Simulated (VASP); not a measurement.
# GaB (P4/mmm) in VASP: further runs

GaB is run at these levels: HF, PBE, HSE06, B3LYP; tasks: single point.

All numbers are computed with VASP 6.6.1; they aren't measurements. Logs are shortened: lines on timing, memory, paths and dates and some standing lists are left out, and cuts for length are marked.

### 1 The cell of the first run

The structure is tetragonal, space group P4/mmm (No. 123). The conventional cell has a = 2.718 Å, b = 2.718 Å, c = 3.236 Å, α = 90.00°, β = 90.00°, γ = 90.00°. Within 3.3 Å of Ga (site symmetry 4/mmm) lie 8 B at 2.51 Å and 6 Ga at 2.72 to 3.24 Å. B (site symmetry 4/mmm) has 8 Ga at 2.51 Å and 6 B at 2.72 to 3.24 Å within 3.3 Å.

### 2 Single point, HF

File POSCAR:

```
GaB
1.0
    2.7182400000      0.0000000000      0.0000000000
    0.0000000000      2.7182400000      0.0000000000
    0.0000000000      0.0000000000      3.2362100000
Ga B
1 1
Direct
    0.5000000000      0.5000000000      0.5000000000
    0.0000000000      0.0000000000      0.0000000000
```

File INCAR.step1:

```
SYSTEM = GaB
ALGO = Normal
EDIFF = 1E-5
ENCUT = 520
GGA = PE
ISIF = 2
ISMEAR = -1
LASPH = .TRUE.
LREAL = .FALSE.
LWAVE = .TRUE.
NBANDS = 15
NELM = 100
PREC = Accurate
SIGMA = 0.05
```

File INCAR.step2:

```
SYSTEM = GaB
AEXX = 1.0
AGGAC = 0.0
ALDAC = 0.0
ALGO = Normal
EDIFF = 1E-6
ENCUT = 520
GGA = PE
ISIF = 2
ISMEAR = -1
ISTART = 1
LASPH = .TRUE.
LCHARG = .TRUE.
LELF = .TRUE.
LHFCALC = .TRUE.
LREAL = .FALSE.
LVHAR = .TRUE.
LWAVE = .FALSE.
NBANDS = 15
NELM = 100
PREC = Accurate
PRECFOCK = Normal
SIGMA = 0.05
```

File KPOINTS:

```
k-points
0
G
  5 5 4
  0 0 0
```

Potentials or basis: VASP PAW PBE potentials, release 64 (Ga_d, B).

Run with:

```bash
$ cat potpaw_PBE.64/Ga_d/POTCAR potpaw_PBE.64/B/POTCAR > POTCAR
$ cp INCAR.step1 INCAR
$ mpirun -np 1 vasp_std > vasp.out
$ cp INCAR.step2 INCAR
$ mpirun -np 1 vasp_std > vasp.out
```

OUTCAR:

```text
SYSTEM = GaB
   AEXX = 1.0
   EDIFF = 1E-6
   ENCUT = 520
   GGA = PE
   ISIF = 2
   ISMEAR = -1
   ISTART = 1
   LASPH = .TRUE.
   LHFCALC = .TRUE.
   LREAL = .FALSE.
   NELM = 100
   PREC = Accurate
   PRECFOCK = Normal

 ion  position               nearest neighbor table
   1  0.500  0.500  0.500-   2 2.51   2 2.51   2 2.51   2 2.51   2 2.51   2 2.51   2 2.51   2 2.51

   2  0.000  0.000  0.000-   1 2.51   1 2.51   1 2.51   1 2.51   1 2.51   1 2.51   1 2.51   1 2.51

  LATTYP: Found a simple tetragonal cell.
 ALAT       =     2.7182400000
 C/A-ratio  =     1.1905534463

  Lattice vectors:

 A1 = (   2.7182400000,   0.0000000000,   0.0000000000)
 A2 = (   0.0000000000,   2.7182400000,   0.0000000000)
 A3 = (   0.0000000000,   0.0000000000,   3.2362100000)

Analysis of symmetry for initial positions (statically):
=====================================================================
 Subroutine PRICEL returns:
 Original cell was already a primitive cell.

 Routine SETGRP: Setting up the symmetry group for a
 simple tetragonal supercell.

 Subroutine GETGRP returns: Found 16 space group operations
 (whereof 16 operations were pure point group operations)
 out of a pool of 16 trial point group operations.

The static configuration has the point symmetry D_4h.

Analysis of symmetry for dynamics (positions and initial velocities):
=====================================================================
 Subroutine PRICEL returns:
 Original cell was already a primitive cell.

 Routine SETGRP: Setting up the symmetry group for a
 simple tetragonal supercell.

 Subroutine GETGRP returns: Found 16 space group operations
 (whereof 16 operations were pure point group operations)
 out of a pool of 16 trial point group operations.

The dynamic configuration has the point symmetry D_4h.

 Subroutine INISYM returns: Found 16 space group operations
 (whereof 16 operations are pure point group operations),
 and found     1 'primitive' translations

----------------------------------------------------------------------------------------

                                     Primitive cell

  volume of cell :      23.9118

  direct lattice vectors                    reciprocal lattice vectors
     2.718240000  0.000000000  0.000000000     0.367885102  0.000000000  0.000000000
     0.000000000  2.718240000  0.000000000     0.000000000  0.367885102  0.000000000
     0.000000000  0.000000000  3.236210000     0.000000000  0.000000000  0.309003433

  length of vectors
[... 93 lines left out ...]
   IMIX   =      1    mixing-type and parameters
     AMIX     =   0.40;   BMIX     =  1.00
     AMIX_MAG =   1.60;   BMIX_MAG =  1.00
  volume/ion in A,a.u.               =      11.96        80.68
  Fermi-wavevector in a.u.,A,eV,Ry     =   1.431894  2.705886 27.896285  2.050319
  Thomas-Fermi vector in A             =   2.551580
   LORBIT       =      0    0 simple, 1 ext, 2 COOP (PROOUT), +10 PAW based schemes
   GGA     = PE    functional components
   LHFCALC =     T    Hartree Fock is set to
   PRECFOCK=normal    Normal, Fast or Accurate (Low or Medium for compatibility)
   ENCUT4O =  -1.0   cutoff for four orbital integrals eV
   NKREDX  =     1    reduce k-point grid by
   NKREDY  =     1    reduce k-point grid by
   NKREDZ  =     1    reduce k-point grid by
   AEXX    =    1.0000 exact exchange contribution
   HFSCREEN=    0.0000 screening length (either q_TF or 0.3 A-1)
   HFSCREENC=   0.0000 screening length for correlation (either q_TF or 0.3 A-1)
   ENCUTFOCK=  -1.0 apply spherical cutoff to Coloumb kernel
   IVDW    =     0    specifies the selected vdW correction
   LEPSILON=     F    determine dielectric tensor
   LRPA    =     F    only Hartree local field effects (RPA)
 non-spin polarized calculation
  energy-cutoff  :      520.00
  volume of cell :       23.91
 maximum number of plane-waves:       654
  NGX = 16; NGY = 16; NGZ = 20

 number of electron      16.0000025 magnetization

 Free energy of the ion-electron system (eV)
  ---------------------------------------------------
  ext. energy  EPLUGINS =         0.00000000
  ---------------------------------------------------
  free energy    TOTEN  =       -10.52839122 eV

  energy without entropy =      -10.52284604  energy(sigma->0) =      -10.52561863

 E-fermi :   8.3485     XC(G=0):   0.0000

 val. band max:        6.8530209196   @ k =   0.2000   0.2000   0.0000
 cond. band min:       8.3485023654   @ k =   0.4000   0.4000   0.2500
 fundamental gap:      1.4954814459
 Fermi energy:         8.3485023653

 k-point     1 :       0.0000    0.0000    0.0000
  band No.  band energies     occupation
      1     -20.5485      2.00000
      2     -20.3670      2.00000
      3     -20.1532      2.00000
      4     -20.1532      2.00000
      5     -20.0553      2.00000
      6     -13.6896      2.00000
      7       3.3767      2.00000
      8      13.4598      0.00000
      9      14.3813      0.00000
     10      14.3813      0.00000
     11      21.4591      0.00000
     12      21.9588      0.00000
     13      28.6614      0.00000
     14      29.8875      0.00000
[... 293 lines left out ...]
      2     -20.3735      2.00000
      3     -20.3621      2.00000
      4     -20.0424      2.00000
      5     -20.0051      2.00000
      6      -0.4316      2.00000
      7       1.9008      2.00000
      8       5.1713      2.00000
      9       5.7706      2.00000
     10      10.7919      0.00000
     11      11.7285      0.00000
     12      15.6492      0.00000
     13      17.6729      0.00000
     14      33.3812      0.00000
     15      38.1398      0.00000

------------------------ aborting loop because EDIFF is reached ----------------------------------------

  FORCE on cell =-STRESS in cart. coord.  units (eV):
  Direction    XX          YY          ZZ          XY          YZ          ZX
  --------------------------------------------------------------------------------------
  -------------------------------------------------------------------------------------
  Total        0.8637416      0.8637416      0.2960583      0.0000000      0.0000000     -0.0000000
  in kB       57.8738183     57.8738183     19.8369768      0.0000000      0.0000000     -0.0000000
  external PRESSURE =      45.1948712 kB  Pullay stress =       0.0000000 kB

 VOLUME and BASIS-vectors are now :
 -----------------------------------------------------------------------------
  energy-cutoff  :      520.00
  volume of cell :       23.91
      direct lattice vectors                 reciprocal lattice vectors
     2.718240000  0.000000000  0.000000000     0.367885102  0.000000000  0.000000000
     0.000000000  2.718240000  0.000000000     0.000000000  0.367885102  0.000000000
     0.000000000  0.000000000  3.236210000     0.000000000  0.000000000  0.309003433

 POSITION                                       TOTAL-FORCE (eV/Angst)
 -----------------------------------------------------------------------------------
      1.35912      1.35912      1.61810         0.000000      0.000000      0.000000
      0.00000      0.00000      0.00000         0.000000      0.000000      0.000000
 -----------------------------------------------------------------------------------
    total drift:                                0.000000     -0.000000      0.000000

  FREE ENERGIE OF THE ION-ELECTRON SYSTEM (eV)
  ---------------------------------------------------
  free  energy   TOTEN  =       -10.5283912218 eV

  energy  without entropy=      -10.5228460444  energy(sigma->0) =      -10.52561863
```

OSZICAR.step1:

```text
N       E                     dE             d eps       ncg     rms          rms(c)
DAV:   1     0.674729568515E+02    0.67473E+02   -0.78860E+03   540   0.186E+03
DAV:   2    -0.302133098502E+01   -0.70494E+02   -0.65818E+02   638   0.321E+02
DAV:   3    -0.733017106924E+01   -0.43088E+01   -0.42933E+01   638   0.559E+01
DAV:   4    -0.737070333217E+01   -0.40532E-01   -0.40528E-01   645   0.600E+00
DAV:   5    -0.737109794032E+01   -0.39461E-03   -0.39461E-03   617   0.586E-01    0.213E+00
DAV:   6    -0.714874165080E+01    0.22236E+00   -0.22905E-01   776   0.110E+01    0.922E-01
DAV:   7    -0.712787991116E+01    0.20862E-01   -0.33421E-02   768   0.156E+00    0.406E-01
DAV:   8    -0.712467549757E+01    0.32044E-02   -0.38979E-03   728   0.922E-01    0.755E-02
DAV:   9    -0.712454273558E+01    0.13276E-03   -0.38731E-04   674   0.380E-01    0.157E-02
DAV:  10    -0.712454294818E+01   -0.21260E-06   -0.14934E-05   550   0.404E-02
   1 F= -.71245429E+01 E0= -.71200989E+01  d E =-.888806E-02
```

Run time: 9.8 min. Hardware: 1 thread of AMD EPYC 7R13 (Zen 3), shared host; peak memory 0.11 GiB.

Results:

```yaml
Free_energy: -10.5284 eV
Pressure: 4.5 GPa
Band_gap_on_the_k_mesh: zero (bands 8 and 9 overlap by 13.70 eV)
```

Caveat: the k points lie up to 0.49 Å⁻¹ apart, too coarse for converged energies and pressures of a metal; the PAW data sets were made with another functional, which shifts forces and pressure a little.

### 3 Single point, HF

This run uses another cell than the first one, of 12.47 Å³/atom.

File POSCAR:

```
GaB
1.0
    2.7625152774      0.0000000000      0.0000000000
    0.0000000000      2.7625152774      0.0000000000
    0.0000000000      0.0000000000      3.2675447380
Ga B
1 1
Direct
    0.5000000000      0.5000000000      0.5000000000
    0.0000000000      0.0000000000      0.0000000000
```

File INCAR.step1:

```
  PREC = Accurate
  ENCUT = 520
  EDIFF = 1E-5
  ISMEAR = -1
  SIGMA = 0.05
  LREAL = F
  LASPH = T
  NELM = 60
  ALGO = Normal
  ISIF = 2
  LWAVE = T
  LCHARG = F
  GGA = PE
  NBANDS = 15
```

File INCAR.step2:

```
  PREC = Accurate
  ENCUT = 520
  EDIFF = 1E-6
  ISMEAR = -1
  SIGMA = 0.05
  LREAL = F
  LASPH = T
  NELM = 60
  ALGO = Normal
  ISIF = 2
  LWAVE = F
  LCHARG = F
  GGA = PE
  LHFCALC = T
  AEXX = 1.0
  ALDAC = 0.0
  AGGAC = 0.0
  PRECFOCK = Normal
  ISTART = 1
  NBANDS = 15
```

File KPOINTS:

```
Automatic mesh
0
Gamma
  5 5 4
```

Potentials or basis: VASP PAW PBE potentials, release 64 (Ga_d, B).

Run with:

```bash
$ cat potpaw_PBE.64/Ga_d/POTCAR potpaw_PBE.64/B/POTCAR > POTCAR
$ cp INCAR.step1 INCAR
$ mpirun -np 1 vasp_std > vasp.out
$ cp INCAR.step2 INCAR
$ mpirun -np 1 vasp_std > vasp.out
```

OUTCAR:

```text
PREC = Accurate
   ENCUT = 520
   EDIFF = 1E-6
   ISMEAR = -1
   LREAL = F
   LASPH = T
   NELM = 60
   ISIF = 2
   GGA = PE
   LHFCALC = T
   AEXX = 1.0
   PRECFOCK = Normal
   ISTART = 1

 ion  position               nearest neighbor table
   1  0.500  0.500  0.500-
   2  0.000  0.000  0.000-

  LATTYP: Found a simple tetragonal cell.
 ALAT       =     2.7625152774
 C/A-ratio  =     1.1828150833

[... 509 lines left out ...]
     14      32.4946      0.00000
     15      36.9321      0.00000

------------------------ aborting loop because EDIFF is reached ----------------------------------------

  FORCE on cell =-STRESS in cart. coord.  units (eV):
  Direction    XX          YY          ZZ          XY          YZ          ZX
  --------------------------------------------------------------------------------------
  -------------------------------------------------------------------------------------
  Total       -0.0532913     -0.0532913     -0.0341298      0.0000000      0.0000000     -0.0000000
  in kB       -3.4240155     -3.4240155     -2.1928695      0.0000000      0.0000000     -0.0000000
  external PRESSURE =      -3.0136335 kB  Pullay stress =       0.0000000 kB

 VOLUME and BASIS-vectors are now :
 -----------------------------------------------------------------------------
  energy-cutoff  :      520.00
  volume of cell :       24.94
      direct lattice vectors                 reciprocal lattice vectors
     2.762515277  0.000000000  0.000000000     0.361988948  0.000000000  0.000000000
     0.000000000  2.762515277  0.000000000     0.000000000  0.361988948  0.000000000
     0.000000000  0.000000000  3.267544738     0.000000000  0.000000000  0.306040186

 POSITION                                       TOTAL-FORCE (eV/Angst)
 -----------------------------------------------------------------------------------
      1.38126      1.38126      1.63377         0.000000      0.000000      0.000000
      0.00000      0.00000      0.00000         0.000000      0.000000      0.000000
 -----------------------------------------------------------------------------------
    total drift:                               -0.000000      0.000000     -0.000000

  FREE ENERGIE OF THE ION-ELECTRON SYSTEM (eV)
  ---------------------------------------------------
  free  energy   TOTEN  =       -10.5430519682 eV

  energy  without entropy=      -10.5375067908  energy(sigma->0) =      -10.54027938
```

OUTCAR.step1:

```text
PREC = Accurate
   ENCUT = 520
   EDIFF = 1E-5
   ISMEAR = -1
   LREAL = F
[... 538 lines left out ...]
      1.38126      1.38126      1.63377         0.000000      0.000000      0.000000
      0.00000      0.00000      0.00000         0.000000      0.000000      0.000000
 -----------------------------------------------------------------------------------
    total drift:                                0.000000      0.000000     -0.000000

  FREE ENERGIE OF THE ION-ELECTRON SYSTEM (eV)
  ---------------------------------------------------
  free  energy   TOTEN  =        -7.1014316287 eV

  energy  without entropy=       -7.0909323347  energy(sigma->0) =       -7.09618198
```

OSZICAR.step1:

```text
N       E                     dE             d eps       ncg     rms          rms(c)
DAV:   1     0.583078269737E+02    0.58308E+02   -0.78211E+03   556   0.180E+03
DAV:   2    -0.383309429321E+01   -0.62141E+02   -0.57009E+02   624   0.287E+02
DAV:   3    -0.730213650213E+01   -0.34690E+01   -0.34488E+01   624   0.518E+01
DAV:   4    -0.733018832131E+01   -0.28052E-01   -0.28047E-01   617   0.504E+00
DAV:   5    -0.733044889600E+01   -0.26057E-03   -0.26057E-03   659   0.488E-01    0.204E+00
DAV:   6    -0.712325501618E+01    0.20719E+00   -0.21515E-01   769   0.101E+01    0.888E-01
DAV:   7    -0.710458354316E+01    0.18671E-01   -0.34350E-02   747   0.150E+00    0.394E-01
DAV:   8    -0.710154805510E+01    0.30355E-02   -0.39769E-03   705   0.930E-01    0.680E-02
DAV:   9    -0.710143211010E+01    0.11595E-03   -0.42618E-04   659   0.400E-01    0.161E-02
DAV:  10    -0.710143162868E+01    0.48141E-06   -0.16171E-05   584   0.478E-02
   1 F= -.71014316E+01 E0= -.70961820E+01  d E =-.104993E-01
```

It took 12 min on 1 thread of AMD EPYC 7R13 (Zen 3), shared host; peak memory 0.12 GiB.

What came out:

* Free energy: -10.5431 eV
* Pressure: -0.3 GPa
* Band gap on the k mesh: zero (bands 8 and 9 overlap by 13.47 eV)

Levels at points of the mesh, in eV from the Fermi level:
| k point | band 6 | band 7 | band 8 | band 9 | band 10 | band 11 |
| --- | --- | --- | --- | --- | --- | --- |
| (0.00, 0.00, 0.00) | -21.63 | -4.77 | 4.82 | 5.79 | 5.79 | 12.79 |
| (0.00, 0.00, 0.50) | -17.19 | -16.36 | 8.73 | 8.73 | 13.71 | 14.31 |

Caveat: the k points lie up to 0.48 Å⁻¹ apart, too coarse for converged energies and pressures of a metal; the PAW data sets were made with another functional, which shifts forces and pressure a little.

### 4 Single point, PBE (12.67 Å³/atom)

This run uses another cell than the first one, of 12.67 Å³/atom.

File INCAR:

```
ALGO = Normal
EDIFF = 1E-6
ENCUT = 500
GGA = PE
GGA_COMPAT = F
ISIF = 2
ISMEAR = -1
LASPH = T
LCHARG = F
LREAL = F
LWAVE = F
NBANDS = 15
NELM = 120
PREC = Accurate
SIGMA = 0.05
```

File KPOINTS:

```
k-points
0
Gamma
  10 10 8
```

File POSCAR:

```
GaB
1.0
    2.7715523584      0.0000000000      0.0000000000
    0.0000000000      2.7715523584      0.0000000000
    0.0000000000      0.0000000000      3.2996812121
Ga B
1 1
Direct
    0.5000000000      0.5000000000      0.5000000000
    0.0000000000      0.0000000000      0.0000000000
```

Run with:

```bash
$ cat potpaw_PBE.64/Ga_d/POTCAR potpaw_PBE.64/B/POTCAR > POTCAR
$ mpirun -np 1 vasp_std > vasp.out
```

Wall time 33 s (1 thread of Intel Xeon 8481C, shared host); peak memory 0.15 GiB.

Results (log left out):

```
Free energy            : -7.1273 eV
Pressure               : -5.1 GPa
Band gap on the k mesh : zero (bands 8 and 9 overlap by 8.37 eV)
```

Stress tensor (GPa, compression positive):
```
-4.46  0.00  0.00
 0.00 -4.46  0.00
 0.00  0.00 -6.34
```

Levels at points of the mesh, in eV from the Fermi level:
| k point | band 6 | band 7 | band 8 | band 9 | band 10 | band 11 |
| --- | --- | --- | --- | --- | --- | --- |
| (0.00, 0.00, 0.00) | -12.79 | -1.51 | 1.57 | 2.63 | 2.63 | 8.82 |
| (0.50, 0.00, 0.00) | -8.27 | -7.92 | 1.87 | 4.86 | 5.12 | 5.19 |
| (0.50, 0.50, 0.00) | -4.16 | -4.16 | -3.58 | -2.02 | 3.19 | 7.37 |
| (0.00, 0.00, 0.50) | -9.54 | -9.43 | 4.17 | 4.17 | 7.44 | 9.24 |
| (0.50, 0.00, 0.50) | -5.11 | -5.02 | -4.96 | -4.20 | 5.24 | 9.77 |
| (0.50, 0.50, 0.50) | -2.16 | -1.18 | -1.18 | -0.31 | 0.23 | 0.23 |

Caveat: the cell stands under tension.

### 5 Single point, HSE06

File POSCAR:

```
GaB
1.0
    2.7182400000      0.0000000000      0.0000000000
    0.0000000000      2.7182400000      0.0000000000
    0.0000000000      0.0000000000      3.2362100000
Ga B
1 1
Direct
    0.5000000000      0.5000000000      0.5000000000
    0.0000000000      0.0000000000      0.0000000000
```

File INCAR.step1:

```
  PREC = Accurate
  ENCUT = 520
  EDIFF = 1E-5
  ISMEAR = -1
  SIGMA = 0.05
  LREAL = False
  LASPH = True
  NELM = 80
  ALGO = Normal
  ISIF = 2
  LWAVE = True
  LCHARG = False
  GGA = PE
  NBANDS = 15
```

File INCAR.step2:

```
  PREC = Accurate
  ENCUT = 520
  EDIFF = 1E-6
  ISMEAR = -1
  SIGMA = 0.05
  LREAL = False
  LASPH = True
  NELM = 80
  ALGO = Normal
  ISIF = 2
  LWAVE = False
  LCHARG = False
  GGA = PE
  LHFCALC = True
  HFSCREEN = 0.2079
  PRECFOCK = Normal
  ISTART = 1
  NBANDS = 15
```

File KPOINTS:

```
regular mesh
0
Gamma
  5 5 4
```

Run with:

```bash
$ cat potpaw_PBE.64/Ga_d/POTCAR potpaw_PBE.64/B/POTCAR > POTCAR
$ cp INCAR.step1 INCAR
$ mpirun -np 1 vasp_std > vasp.out
$ cp INCAR.step2 INCAR
$ mpirun -np 1 vasp_std > vasp.out
```

It took 6.5 min on 1 thread of Intel Xeon Platinum 8124M at 3.00GHz (Skylake/Cascade Lake), shared host; peak memory 0.24 GiB.

The run converged. Its results:

| Quantity | Value |
| --- | --- |
| Free energy | -8.0850 eV |
| Pressure | -3.8 GPa |
| Band gap on the k mesh | zero (bands 8 and 9 overlap by 7.86 eV) |

Stress tensor (GPa, compression positive):
```
-2.82  0.00  0.00
 0.00 -2.82  0.00
 0.00  0.00 -5.67
```

Levels at points of the mesh, in eV from the Fermi level:
```
           k point  band 4  band 5  band 6  band 7  band 8  band 9  band 10  band 11  band 12  band 13
(0.00, 0.00, 0.00)  -17.88  -17.82  -15.13   -2.10    2.26    3.16     3.16     9.79    10.00    14.60
(0.00, 0.00, 0.50)  -17.92  -17.81  -11.36  -11.28    5.11    5.11     9.17    10.44    10.44    10.88
```

Caveat: the k points lie up to 0.49 Å⁻¹ apart, too coarse for converged energies and pressures of a metal; the PAW data sets were made with another functional, which shifts forces and pressure a little.

(Continued in part 2 of 2.)

The gap in the log of VASP goes by the Fermi energy; the results here count the filled bands.